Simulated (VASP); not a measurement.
CdTe:

```xyz
2
Lattice="0.0000 3.2472 3.2472 3.2472 0.0000 3.2472 3.2472 3.2472 0.0000" Properties=species:S:1:pos:R:3 pbc="T T T"
Te    4.8708    4.8708    4.8708
Cd    0.0000    0.0000    0.0000
```

Base run:

| Property | Result |
| --- | --- |
| Program | VASP 6.6.1 |
| Functional | r2SCAN0 |
| Potentials or basis | VASP PAW PBE potentials, release 64 (Te, Cd) |
| Cutoff | 520 eV |
| k mesh | 4 × 4 × 4 |
| Occupations | fermi-dirac, width 0.05 eV |
| Spin | no spin polarisation |

Its results: band gap on the k mesh 2.53 eV; pressure 0.8 GPa.

Question: The run is repeated on the same cell with these changes: functional from r2SCAN0 to B3LYP5; share of exact exchange from 0.25 to 0.2. What comes out?

Answer: Band gap on the k mesh 1.85 eV; pressure 3.8 GPa.

Caveats: the PAW data sets were made with another functional, which shifts forces and pressure a little; spin-orbit coupling is left out, which moves the levels of the heavy elements; the cell stands under pressure (at least some runs).

Wall time of the runs with 2 atoms in the input: B3LYP5 single point, 10 min on one MPI rank of Intel Xeon Platinum 8488C (Sapphire Rapids); r2SCAN0 single point, 12 min on one MPI rank of Intel Xeon Platinum 8259CL (Skylake/Cascade Lake). This isn't a like-for-like benchmark. The hosts were shared with other jobs.
